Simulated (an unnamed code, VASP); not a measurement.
## Ga4As3P in VASP and in the unnamed code

```
CELL_PARAMETERS angstrom
5.49411 0.00000 0.00000
0.00000 5.49411 0.00000
0.00000 0.00000 5.49411
ATOMIC_POSITIONS crystal
Ga 0.25000 0.75000 0.25000
Ga 0.25000 0.25000 0.75000
Ga 0.75000 0.75000 0.75000
Ga 0.75000 0.25000 0.25000
P 0.00000 0.00000 0.00000
As 0.00000 0.50000 0.50000
As 0.50000 0.50000 0.00000
As 0.50000 0.00000 0.50000
```

Alike in both runs: task relaxation of cell and atoms; functional PBE; k mesh 4 × 4 × 4; occupations gaussian, width 0.1 eV; no spin polarisation.

|  | VASP | unnamed code |
| --- | --- | --- |
| version | VASP 6.6.1 | unnamed code |
| potentials or method | VASP PAW PBE potentials, release 64 (Ga_d, P, As) | scalar-relativistic, plane waves, PAW |
| plane-wave cutoff (eV) | 600 | 420 |
| valence electrons in the cell | 72 | 102 |

|  | VASP | unnamed code | unnamed code less VASP |
| --- | --- | --- | --- |
| gap on the k mesh at the Fermi level, each at its own relaxed structure (eV) | 0.48 | 0.52 | +0.039 |
| relaxed volume (Å³/atom) | 22.98 | 22.86 | -0.119 |
| relaxed length of the cell vector where the two differ most in proportion (Å) | 5.686 | 5.676 | -0.0098 |

VASP's potentials hold 72 valence electrons a cell and the unnamed code's 102, so a difference there can come from the potentials and not from the codes.

Cost of the runs:

- unnamed code: 14 s of wall time on 1 thread of an AMD EPYC 9R45 (Zen 5), started by `dft run input.yaml --threads 1 --pin off --max-ram 2560MiB --backend cpu --events-out ev --progress --plain --runs-dir out`.

Each time is that of a single run on a shared host, so it is rough. The unnamed code's time covers its whole relaxation, of 4 steps. The unnamed code was a development build. These times show the scale of the cost.
